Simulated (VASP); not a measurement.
# CuB16As16 (a cell with a defect) in VASP: notebook, part 2 of 2

VASP 6.6.1. Earlier steps stand in the parts before.

## Step 3: Single point, PBE

Contents of INCAR:

```
PREC = Accurate
ENCUT = 520
EDIFF = 1E-6
ISMEAR = -1
SIGMA = 0.01
LREAL = Auto
LASPH = True
NELM = 120
ALGO = Normal
ISIF = 2
LWAVE = False
LCHARG = False
GGA = PE
NELECT = 138.0
NBANDS = 92
GGA_COMPAT = False
```

Contents of KPOINTS:

```
Automatic mesh
0
Gamma
  1 1 1
  0.25 0.25 0.25
```

Contents of POSCAR:

```
CuB16As16
1.0
   -4.8093418000      4.8093418000     -4.8093418000
    4.8093418000      4.8093418000      4.8093418000
    4.8093418000     -4.8093418000     -4.8093418000
B As Cu
16 16 1
Direct
    0.0120273215      0.0103653477      0.7593066062
    0.0011379936      0.2492376400      0.4973562079
   -0.0116428614      0.4985252868      0.2474681671
   -0.0007573801      0.7482897140     -0.0035902002
    0.2503075369     -0.0006480097      0.4985324603
    0.2465017146      0.2431416914      0.2474674393
    0.2397163787      0.4936604839     -0.0130142549
    0.2491273338      0.7482911695      0.7465205530
    0.5001898597     -0.0012571367      0.2474627609
    0.5001899636      0.2431488650     -0.0062254881
    0.5001870526      0.4985265343      0.7356006595
    0.5001881962      0.7541377076      0.5079366578
    0.7512524895     -0.0006452026     -0.0024167548
    0.7500741578      0.2492363924      0.7484157188
    0.7538781086      0.4968321237      0.5011565200
    0.7606624050      0.7541269992      0.2474442553
    0.0003371563     -0.0019691884     -0.0006171323
   -0.0025286204      0.2477843226      0.7447506642
    0.0000430412      0.4978840348      0.4992332839
    0.0029115211      0.7505013472      0.2474714939
    0.2521042484     -0.0019653417      0.7476180005
    0.2484177773      0.2461133039      0.4955476444
    0.2256143450      0.4826105310      0.2474751327
    0.2476640359      0.7495092156     -0.0050580726
    0.5001915231      0.0020342701      0.4999880649
    0.5001879883      0.2498957342      0.2474654640
    0.5001901716      0.4825921293     -0.0271623448
    0.5001890279      0.7505090406      0.7501807212
    0.7527159954      0.0020337502      0.2474670235
    0.7482765105      0.2461213092     -0.0042968458
    0.7519605905      0.4978851784      0.7473208704
    0.7747718201      0.7571920756      0.5220649944
    0.5002050385      0.6429113647      0.2474399927
```

Potentials or basis: VASP PAW PBE potentials, release 64 (B, As, Cu).

Run with:

```
$ cat potpaw_PBE.64/B/POTCAR potpaw_PBE.64/As/POTCAR potpaw_PBE.64/Cu/POTCAR > POTCAR
$ mpirun -np 1 vasp_std > vasp.out
```

OUTCAR:

```text
PREC = Accurate
   ENCUT = 520
   EDIFF = 1E-6
   ISMEAR = -1
   LREAL = Auto
   LASPH = True
   NELM = 120
   ISIF = 2
   GGA = PE
   NELECT = 138.0

 ion  position               nearest neighbor table
   1  0.012  0.010  0.759-  32 2.02  18 2.06  21 2.07  17 2.07
   2  0.001  0.249  0.497-  19 2.07  29 2.07  22 2.07  18 2.08
   3  0.988  0.499  0.247-  23 2.02  20 2.06  30 2.07  19 2.07
   4  0.999  0.748  0.996-  17 2.07  24 2.07  31 2.07  20 2.08
   5  0.250  0.999  0.499-  22 2.07  25 2.07  21 2.07  20 2.08
   6  0.247  0.243  0.247-  22 2.05  17 2.05  23 2.06  26 2.10
   7  0.240  0.494  0.987-  18 2.03  33 2.06  24 2.09  23 2.24  27 2.24
   8  0.249  0.748  0.747-  21 2.07  24 2.07  19 2.07  28 2.08
   9  0.500  0.999  0.247-  26 2.09  24 2.09  25 2.09  29 2.09
  10  0.500  0.243  0.994-  21 2.05  30 2.05  27 2.06  26 2.10
  11  0.500  0.499  0.736-  27 2.02  28 2.06  22 2.07  31 2.07
  12  0.500  0.754  0.508-  28 2.03  33 2.06  25 2.09  23 2.24  32 2.24
  13  0.751  0.999  0.998-  30 2.07  29 2.07  17 2.07  28 2.08
  14  0.750  0.249  0.748-  31 2.07  25 2.07  30 2.07  18 2.08
  15  0.754  0.497  0.501-  31 2.05  19 2.05  32 2.06  26 2.10
  16  0.761  0.754  0.247-  20 2.03  33 2.06  29 2.09  27 2.24  32 2.24
  17  0.000  0.998  0.999-   6 2.05   1 2.07   4 2.07  13 2.07
  18  0.997  0.248  0.745-   7 2.03   1 2.06   2 2.08  14 2.08
  19  0.000  0.498  0.499-  15 2.05   3 2.07   2 2.07   8 2.07
  20  0.003  0.751  0.247-  16 2.03   3 2.06   4 2.08   5 2.08
  21  0.252  0.998  0.748-  10 2.05   1 2.07   8 2.07   5 2.07
  22  0.248  0.246  0.496-   6 2.05  11 2.07   5 2.07   2 2.07
  23  0.226  0.483  0.247-   3 2.02   6 2.06  33 2.23  12 2.24   7 2.24
  24  0.248  0.750  0.995-   8 2.07   4 2.07   7 2.09   9 2.09
  25  0.500  0.002  0.500-  14 2.07   5 2.07  12 2.09   9 2.09
  26  0.500  0.250  0.247-   9 2.09   6 2.10  15 2.10  10 2.10
  27  0.500  0.483  0.973-  11 2.02  10 2.06  33 2.23  16 2.24   7 2.24
  28  0.500  0.751  0.750-  12 2.03  11 2.06   8 2.08  13 2.08
  29  0.753  0.002  0.247-  13 2.07   2 2.07  16 2.09   9 2.09
  30  0.748  0.246  0.996-  10 2.05   3 2.07  13 2.07  14 2.07
  31  0.752  0.498  0.747-  15 2.05  11 2.07  14 2.07   4 2.07
  32  0.775  0.757  0.522-   1 2.02  15 2.06  33 2.23  12 2.24  16 2.24
  33  0.500  0.643  0.247-  16 2.06   7 2.06  12 2.06  27 2.23  32 2.23  23 2.23

  LATTYP: Found a body centered cubic cell.
 ALAT       =     9.6186836000

  Lattice vectors:

 A1 = (  -4.8093418000,   4.8093418000,  -4.8093418000)
 A2 = (   4.8093418000,   4.8093418000,   4.8093418000)
 A3 = (   4.8093418000,  -4.8093418000,  -4.8093418000)

Analysis of symmetry for initial positions (statically):
=====================================================================
 Subroutine PRICEL returns:
 Original cell was already a primitive cell.

 Routine SETGRP: Setting up the symmetry group for a
 body centered cubic supercell.

 Subroutine GETGRP returns: Found  1 space group operations
 (whereof  1 operations were pure point group operations)
 out of a pool of 48 trial point group operations.

The static configuration has the point symmetry C_1 .

Analysis of symmetry for dynamics (positions and initial velocities):
=====================================================================
 Subroutine PRICEL returns:
 Original cell was already a primitive cell.

 Routine SETGRP: Setting up the symmetry group for a
 body centered cubic supercell.

 Subroutine GETGRP returns: Found  1 space group operations
[... 121 lines left out ...]
            Coordinates               Weight
  0.250000  0.250000  0.250000      2.000000
   k-points           NKPTS =      1   k-points in BZ     NKDIM =      1   number of bands    NBANDS=     92
   number of dos      NEDOS =    301   number of ions     NIONS =     33
   total plane-waves  NPLWV = 262144
   dimension x,y,z NGX =    64 NGY =   64 NGZ =   64
   dimension x,y,z NGXF=   128 NGYF=  128 NGZF=  128
   ions per type =              16  16   1
   NGX,Y,Z   is equivalent  to a cutoff of  12.77, 12.77, 12.77 a.u.
[... 20 lines left out ...]
   TEBEG  =    0.0;   TEEND  =   0.0 temperature during run
   PSTRESS=    0.0 pullay stress
   NELECT =     138.0000    total number of electrons
   NUPDOWN=      -1.0000    fix difference up-down
   EMIN   =  10.00;   EMAX   =-10.00  energy-range for DOS
   EFERMI =   0.00;   METHOD = LEGACY
   ISMEAR =    -1;   SIGMA  =   0.01  broadening in eV -4-tet -1-fermi 0-gaus
   EFERMI_NEDOS =   21; number of points for ismear=-14 and -15
   IALGO  =     38    algorithm
   IMIX   =      4    mixing-type and parameters
     AMIX     =   0.40;   BMIX     =  1.00
     AMIX_MAG =   1.60;   BMIX_MAG =  1.00
  volume/ion in A,a.u.               =      13.48        90.99
  Fermi-wavevector in a.u.,A,eV,Ry     =   1.108142  2.094085 16.707675  1.227979
  Thomas-Fermi vector in A             =   2.244666
   LORBIT       =      0    0 simple, 1 ext, 2 COOP (PROOUT), +10 PAW based schemes
   GGA     = PE    functional components
   LHFCALC =     F    Hartree Fock is set to
   AEXX    =    0.0000 exact exchange contribution
   IVDW    =     0    specifies the selected vdW correction
   LEPSILON=     F    determine dielectric tensor
   LRPA    =     F    only Hartree local field effects (RPA)
 non-spin polarized calculation
  energy-cutoff  :      520.00
  volume of cell :      444.96
 maximum number of plane-waves:     11992
 NGX is ok and might be reduce to    64
   NGX = 31   NGY = 31   NGZ = 31

 number of electron     138.0000003 magnetization

 Free energy of the ion-electron system (eV)
  ---------------------------------------------------
  ext. energy  EPLUGINS =         0.00000000
  ---------------------------------------------------
  free energy    TOTEN  =      -186.78972934 eV

  energy without entropy =     -186.78972934  energy(sigma->0) =     -186.78972934

 E-fermi :   5.7503     XC(G=0): -10.6205

 val. band max:        5.4510113474   @ k =   0.2500   0.2500   0.2500
 cond. band min:       7.8987146369   @ k =   0.2500   0.2500   0.2500
 fundamental gap:      2.4477032895
 Fermi energy:         5.7503305446

 k-point     1 :       0.2500    0.2500    0.2500
  band No.  band energies     occupation
      1      -8.2290      2.00000
      2      -8.1294      2.00000
      3      -8.1292      2.00000
      4      -8.0362      2.00000
      5      -6.1483      2.00000
      6      -6.1482      2.00000
[... 73 lines left out ...]
     80       8.7538      0.00000
     81       8.7539      0.00000
 [bands above 81 left out]

------------------------ aborting loop because EDIFF is reached ----------------------------------------

  FORCE on cell =-STRESS in cart. coord.  units (eV):
  Direction    XX          YY          ZZ          XY          YZ          ZX
  --------------------------------------------------------------------------------------
  -------------------------------------------------------------------------------------
  Total        3.8525313      3.8519267      3.8453739     -1.6573006     -1.6628655     -1.6665706
  in kB       13.8720241     13.8698473     13.8462522     -5.9675346     -5.9875726     -6.0009138
  external PRESSURE =      13.8627079 kB  Pullay stress =       0.0000000 kB

 VOLUME and BASIS-vectors are now :
 -----------------------------------------------------------------------------
  energy-cutoff  :      520.00
  volume of cell :      444.96
      direct lattice vectors                 reciprocal lattice vectors
    -4.809341800  4.809341800 -4.809341800     0.000000000  0.103964330 -0.103964330
     4.809341800  4.809341800  4.809341800     0.103964330  0.103964330  0.000000000
     4.809341800 -4.809341800 -4.809341800     0.103964330  0.000000000 -0.103964330

 POSITION                                       TOTAL-FORCE (eV/Angst)
 -----------------------------------------------------------------------------------
      3.64377     -3.54407     -3.65976        -0.020165     -0.020352     -0.017835
      3.58515     -1.18781     -1.19876        -0.019995     -0.012308     -0.021394
     -1.16561      5.96077     -3.54593        -0.020321     -0.017577     -0.020787
      3.58516      3.61241     -5.99899        -0.020120     -0.021417     -0.012525
      6.00002      3.61243      1.20480        -0.013263     -0.020148     -0.020413
      1.17400      1.16471     -1.20631        -0.029826     -0.021476     -0.029962
[... 25 lines left out ...]
      2.42624      4.85695     -2.59534        -0.066329     -0.065828     -0.111548
      1.87635      4.30761     -0.50370         0.647704      0.646324      0.646794
 -----------------------------------------------------------------------------------
    total drift:                                0.000461     -0.001900      0.008077

  FREE ENERGIE OF THE ION-ELECTRON SYSTEM (eV)
  ---------------------------------------------------
  free  energy   TOTEN  =      -186.7897293398 eV

  energy  without entropy=     -186.7897293398  energy(sigma->0) =     -186.78972934
```

Wall time 4.1 min (1 thread of Intel Xeon (Emerald Rapids), shared host); peak memory 0.57 GiB.

Results:

```yaml
Free_energy: -186.7897 eV
Largest_force: 1.121 eV/Å
```

Forces on the atoms (eV/Å):
```
B   -0.020 -0.020 -0.018
B   -0.020 -0.012 -0.021
B   -0.020 -0.018 -0.021
B   -0.020 -0.021 -0.013
B   -0.013 -0.020 -0.020
B   -0.030 -0.021 -0.030
B   -0.037 -0.038  0.007
B   -0.021 -0.021 -0.012
B    0.041  0.040  0.040
B   -0.021 -0.030 -0.030
B   -0.016 -0.021 -0.021
B    0.005 -0.037 -0.038
B   -0.020 -0.012 -0.021
B   -0.014 -0.020 -0.021
B   -0.030 -0.030 -0.022
B   -0.037  0.008 -0.039
As  -0.019 -0.024 -0.016
As  -0.039 -0.034  0.008
As  -0.022 -0.016 -0.025
As  -0.039  0.008 -0.036
As  -0.027 -0.024 -0.019
As  -0.018 -0.027 -0.022
As  -0.067 -0.111 -0.069
As   0.000  0.000  0.000
As  -0.001 -0.006 -0.004
As   0.078  0.075  0.076
As  -0.111 -0.060 -0.059
As   0.001 -0.044 -0.039
As   0.000  0.001  0.000
As  -0.025 -0.020 -0.024
As  -0.018 -0.024 -0.027
As  -0.066 -0.066 -0.112
Cu   0.648  0.646  0.647
```

Caveat: the k points lie up to 0.92 Å⁻¹ apart, too coarse for converged energies, forces and pressures; the cell carries a net charge on a neutralising background, which shifts energy and pressure; the cell is charged against a uniform background, so pressure and absolute levels hang on convention.

## Step 4: Single point, PBE

Contents of INCAR:

```
ALGO     = Normal         # electronic algorithm
EDIFF    = 1E-6           # SCF threshold, eV
ENCUT    = 520            # plane-wave cutoff, eV
GGA      = PE             # functional
GGA_COMPAT= False        
ISIF     = 2              # what is computed and relaxed
ISMEAR   = -1             # smearing method
LASPH    = True           # aspherical terms in the spheres
LCHARG   = False          # write CHGCAR
LREAL    = Auto         
LWAVE    = False          # write WAVECAR
NBANDS   = 92             # bands
NELECT   = 138.0        
NELM     = 120            # most SCF steps
PREC     = Accurate       # precision mode
SIGMA    = 0.01           # smearing width, eV
```

KPOINTS is that of step 3.

Contents of POSCAR:

```
CuB16As16
1.0
   -4.8093418000      4.8093418000     -4.8093418000
    4.8093418000      4.8093418000      4.8093418000
    4.8093418000     -4.8093418000     -4.8093418000
B As Cu
16 16 1
Direct
    0.0000189215     -0.0018328911      0.7492682263
    0.0157096341      0.2640913357      0.5159297474
    0.0003640831      0.4983401263      0.2494409942
   -0.0153287088      0.7485700018      0.0004096195
    0.2505928150     -0.0012109765      0.4996691023
    0.2499702766      0.2487335169      0.2494405783
    0.2465050415      0.4948973475     -0.0005409264
    0.2446589469      0.7485579420      0.7466245173
    0.5001875724      0.0022388719      0.2531320398
    0.5001872606      0.2330463391      0.0004048371
    0.5001902755      0.4930255737      0.7466087147
    0.5001898597      0.7485616847      0.4961893122
    0.7557243072      0.0040933876      0.0021585074
    0.7497933501      0.2483870038      0.7492693699
    0.7504159925      0.4989577784      0.4996651517
    0.7538747818      0.7485747842      0.2531399411
    0.0000413778      0.0009045936     -0.0006082953
    0.0007189133      0.2490908423      0.7528145535
    0.0003380920      0.5010518279      0.4995383152
   -0.0003277995      0.7485679225      0.2522920080
    0.2478526272     -0.0039285002      0.7470540979
    0.2526709580      0.2487070060      0.4995375875
    0.2499153834      0.4982857529      0.2498000870
    0.2236871582      0.7485626204     -0.0076053027
    0.5001908993     -0.0011634648      0.5000797614
    0.5001947460      0.2480394511      0.2522867058
    0.5001975530      0.4720612704     -0.0076245361
    0.5001945381      0.7485619966      0.7453433649
    0.7767004624      0.0250674635      0.2688981266
    0.7525277160      0.2484098760     -0.0006044486
    0.7477091772      0.4962255958      0.7470551376
    0.7504656874      0.7485605411      0.5000772663
    0.5001602298      0.7485315350      0.0414404940
```

Run with:

```
$ cat potpaw_PBE.64/B/POTCAR potpaw_PBE.64/As/POTCAR potpaw_PBE.64/Cu/POTCAR > POTCAR
$ mpirun -np 1 vasp_std > vasp.out
```

Run time: 2.4 min. Hardware: 1 thread of Intel Xeon 8481C, shared host; peak memory 0.55 GiB.

It converged, with:

| Property | Result |
| --- | --- |
| Free energy | -186.2646 eV |
| Largest force | 0.028 eV/Å |

Forces in eV/Å, atoms in the order of the input:
```
B    0.003  0.000  0.000
B   -0.002  0.012  0.001
B    0.003  0.000  0.000
B   -0.002  0.001  0.012
B   -0.001 -0.004  0.000
B   -0.002 -0.001 -0.004
B    0.006  0.020 -0.007
B   -0.008  0.009 -0.023
B   -0.021 -0.007 -0.008
B   -0.013  0.001  0.000
B    0.023  0.008  0.008
B   -0.001  0.002  0.002
B   -0.008 -0.023  0.009
B   -0.001 -0.001 -0.004
B   -0.002 -0.004 -0.001
B    0.007 -0.007  0.021
As  -0.001 -0.004 -0.012
As  -0.004 -0.001  0.003
As  -0.002 -0.015 -0.001
As  -0.004  0.004  0.000
As   0.003  0.003  0.003
As  -0.006 -0.005  0.001
As   0.010  0.000  0.002
As   0.014 -0.015  0.016
As   0.011  0.004  0.004
As   0.004  0.007  0.004
As  -0.021 -0.013 -0.014
As   0.009 -0.011 -0.012
As   0.011  0.014 -0.012
As   0.003  0.004  0.003
As  -0.005  0.002 -0.007
As   0.010  0.001  0.002
Cu  -0.015  0.019  0.015
```

Levels at points of the mesh, in eV from the Fermi level:
| k point | band 67 | band 68 | band 69 | band 70 | band 71 | band 72 |
| --- | --- | --- | --- | --- | --- | --- |
| (0.25, 0.25, 0.25) | -0.45 | -0.29 | -0.29 | 2.25 | 2.68 | 2.73 |

Caveat: the k points lie up to 0.92 Å⁻¹ apart, too coarse for converged energies, forces and pressures; the cell carries a net charge on a neutralising background, which shifts energy and pressure; the cell is charged against a uniform background, so pressure and absolute levels hang on convention.

## Step 5: Single point, r2SCAN

Contents of POSCAR:

```
CuB16As16
1.0
   -4.8093418000      4.8093418000     -4.8093418000
    4.8093418000      4.8093418000      4.8093418000
    4.8093418000     -4.8093418000     -4.8093418000
B As Cu
16 16 1
Direct
    0.0000188400     -0.0018329000      0.7492682100
    0.0157096300      0.2640913100      0.5159297800
    0.0003640800      0.4983402100      0.2494409800
   -0.0153286400      0.7485700200      0.0004096300
    0.2505927700     -0.0012109900      0.4996690500
    0.2499702500      0.2487334900      0.2494405300
    0.2465050300      0.4948973300     -0.0005409200
    0.2446589700      0.7485579800      0.7466245700
    0.5001876100      0.0022389100      0.2531321000
    0.5001872800      0.2330464000      0.0004048800
    0.5001902200      0.4930255400      0.7466086400
    0.5001898400      0.7485616800      0.4961892300
    0.7557243600      0.0040933700      0.0021585200
    0.7497933800      0.2483870400      0.7492693700
    0.7504160800      0.4989578000      0.4996651700
    0.7538748500      0.7485747700      0.2531399200
    0.0000414000      0.0009046000     -0.0006082700
    0.0007189400      0.2490908200      0.7528146000
    0.0003380300      0.5010518000      0.4995383200
   -0.0003278300      0.7485679600      0.2522920400
    0.2478526600     -0.0039285300      0.7470541200
    0.2526708800      0.2487070200      0.4995375900
    0.2499154200      0.4982857900      0.2498000800
    0.2236872200      0.7485626200     -0.0076053100
    0.5001909200     -0.0011634400      0.5000797700
    0.5001948000      0.2480395100      0.2522867300
    0.5001976100      0.4720612700     -0.0076245800
    0.5001945700      0.7485620100      0.7453433700
    0.7767004400      0.0250674500      0.2688980700
    0.7525277400      0.2484098700     -0.0006044300
    0.7477091200      0.4962255300      0.7470550500
    0.7504657000      0.7485606000      0.5000772500
    0.5001602100      0.7485315800      0.0414405300
```

Contents of INCAR.step1:

```
SYSTEM = CuB16As16
ALGO = Normal
EDIFF = 1E-5
ENCUT = 580
GGA = PE
GGA_COMPAT = .False.
ISMEAR = -1
LASPH = .True.
LCHARG = .False.
LREAL = Auto
LWAVE = .True.
NBANDS = 92
NELECT = 138.0
NELM = 120
PREC = Accurate
SIGMA = 0.01
```

Contents of INCAR.step2:

```
SYSTEM = CuB16As16
ALGO = Normal
EDIFF = 1E-6
ENCUT = 580
GGA_COMPAT = .False.
ISIF = 2
ISMEAR = -1
ISTART = 1
LASPH = .True.
LCHARG = .True.
LELF = .True.
LMIXTAU = .True.
LREAL = Auto
LVHAR = .True.
LWAVE = .False.
METAGGA = R2SCAN
NBANDS = 92
NELECT = 138.0
NELM = 120
PREC = Accurate
SIGMA = 0.01
```

KPOINTS is that of step 4.

Run with:

```
$ cat potpaw_PBE.64/B/POTCAR potpaw_PBE.64/As/POTCAR potpaw_PBE.64/Cu/POTCAR > POTCAR
$ cp INCAR.step1 INCAR
$ mpirun -np 1 vasp_std > vasp.out
$ cp INCAR.step2 INCAR
$ mpirun -np 1 vasp_std > vasp.out
```

Wall time 15 min (1 thread of Intel Xeon 8481C, shared host); peak memory 0.81 GiB.

It converged, with:

* Free energy: -366.8213 eV
* Largest force: 0.233 eV/Å

Forces on the atoms (eV/Å):
```
B    0.006  0.001 -0.001
B   -0.027 -0.005  0.024
B    0.006 -0.001  0.002
B   -0.027  0.024 -0.006
B    0.001 -0.004  0.000
B   -0.001 -0.003 -0.004
B   -0.002 -0.057  0.002
B   -0.006  0.001  0.051
B    0.058  0.000 -0.001
B    0.002  0.023  0.023
B   -0.053  0.002  0.002
B    0.002 -0.002 -0.001
B   -0.005  0.050  0.002
B    0.001  0.000 -0.005
B   -0.001 -0.004 -0.002
B   -0.001  0.003 -0.057
As   0.006 -0.025  0.005
As  -0.004  0.028  0.006
As   0.004  0.006 -0.026
As  -0.004  0.004  0.029
As   0.001 -0.002 -0.027
As   0.030  0.003 -0.004
As   0.004  0.010  0.001
As  -0.115  0.118 -0.161
As  -0.013 -0.001 -0.005
As  -0.028  0.001  0.003
As   0.159  0.119  0.118
As   0.058 -0.063 -0.060
As  -0.116 -0.164  0.118
As  -0.002 -0.026 -0.001
As   0.030 -0.002  0.001
As   0.002  0.000  0.013
Cu   0.036 -0.034 -0.038
```

Levels at points of the mesh, in eV from the Fermi level:
```tsv
k point	band 67	band 68	band 69	band 70	band 71	band 72
(0.25, 0.25, 0.25)	-0.45	-0.28	-0.28	2.56	2.99	3.02
```

Caveat: the k points lie up to 0.92 Å⁻¹ apart, too coarse for converged energies, forces and pressures; the cell carries a net charge on a neutralising background, which shifts energy and pressure; the cell is charged against a uniform background, so pressure and absolute levels hang on convention; the PAW data sets were made with another functional, which shifts forces and pressure a little.
